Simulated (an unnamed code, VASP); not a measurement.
## Two plane-wave programs on AlCu

File POSCAR:

```
AlCu
1.0
    2.7915402411      0.0000000000      0.0000000000
   -1.3957701205      2.4175447644      0.0000000000
    0.0000000000      0.0000000000      4.0710011000
Al Cu
1 1
Direct
    0.0000000000      0.0000000000      0.0000000000
    0.3333333333      0.6666666667      0.5000000000
```

INCAR.step1

```
SYSTEM = AlCu
ALGO = Normal ; EDIFF = 1E-4
ENCUT = 520 ; GGA = PE
ISMEAR = 0 ; LASPH = .True.
LCHARG = .False. ; LREAL = .False.
LWAVE = .True. ; NBANDS = 14
NELM = 80 ; PREC = Accurate
SIGMA = 0.1
```

File INCAR.step2:

```
SYSTEM = AlCu
ALGO = Normal ; EDIFF = 1E-6
ENCUT = 520 ; ISIF = 2
ISMEAR = 0 ; ISTART = 1
LASPH = .True. ; LCHARG = .False.
LMIXTAU = .True. ; LREAL = .False.
LWAVE = .False. ; METAGGA = R2SCAN
NBANDS = 14 ; NELM = 80
PREC = Accurate ; SIGMA = 0.1
```

File KPOINTS:

```
k-points
0
Gamma
  24 24 14
  0 0 0
```

Input for the unnamed code:

```yaml
crystal:
  lattice:
    - [2.7915402411, 0.0, 0.0]
    - [-1.3957701205, 2.4175447644, 0.0]
    - [0.0, 0.0, 4.0710011]
  atoms:
    - { symbol: Al, position: [0.0, 0.0, 0.0] }
    - { symbol: Cu, position: [0.3333333333, 0.6666666667, 0.5] }
basis:
  ecutwfc: 500
kpoints:
  mp_grid: { grid: [24, 24, 14] }
  band_path:
    path:
      - [[0.0, 0.0, 0.0], [0.5, 0.0, 0.0], [0.33333333, 0.33333333, 0.0], [0.0, 0.0, 0.0], [0.0, 0.0, 0.5], [0.5, 0.0, 0.5], [0.33333333, 0.33333333, 0.5], [0.0, 0.0, 0.5]]
      - [[0.5, 0.0, 0.5], [0.5, 0.0, 0.0]]
      - [[0.33333333, 0.33333333, 0.5], [0.33333333, 0.33333333, 0.0]]
    npoints: 14
hamiltonian:
  xc: r2scan
scf:
  occupations: { method: gaussian, width: 0.1 }
  n_extra_bands: 6
output:
  forces: true
  stress: true
  eigenvalues: true
  populations: true
  dos: { projected: true, de: 0.02, nscf_kmesh: { grid: [29, 29, 17] } }
  bader: true
  write_density: true
  write_potential: true
  elf: true
  volumetric_format: npy
```

Alike in both runs: task single point; functional r2SCAN; k mesh 24 × 24 × 14; occupations gaussian, width 0.1 eV; no spin polarisation.

```csv
,VASP,unnamed code
version,VASP 6.6.1,unnamed code
potentials or method,"VASP PAW PBE potentials, release 64 (Al, Cu), cutoff 520 eV","scalar-relativistic, plane waves, PAW"
valence electrons in the cell,14,22
```

The unnamed code gave:

```
gap on the k mesh at the Fermi level (eV)                     : none
pressure (GPa)                                                : -3.9
traceless stress, the component that is largest in VASP (GPa) : 0.17
```

Q: Estimate VASP's values.

A: gap on the k mesh at the Fermi level (eV): none; pressure (GPa): -3.9; traceless stress, the component that is largest in VASP (GPa): 0.20.

VASP's potentials were made for PBE, not for r2SCAN. A gap of «none» marks a metal or a gap that the smearing closes. With one functional, cell and mesh, what is left measures potentials, basis and numerics. VASP's potentials hold 14 valence electrons a cell and the unnamed code's 22, so a difference there can come from the potentials and not from the codes.

Cost of the runs:

- unnamed code: 98 s of wall time on 1 thread of an Arm Neoverse V2, started by `dft run input.yaml --threads 1 --pin off --max-ram 3072MiB --backend cpu --events-out ev --progress --plain --runs-dir out`.

Each time is that of a single run on a shared host, so it is rough. A time includes anything else that the run computed. The unnamed code was a development build. These times show the scale of the cost.
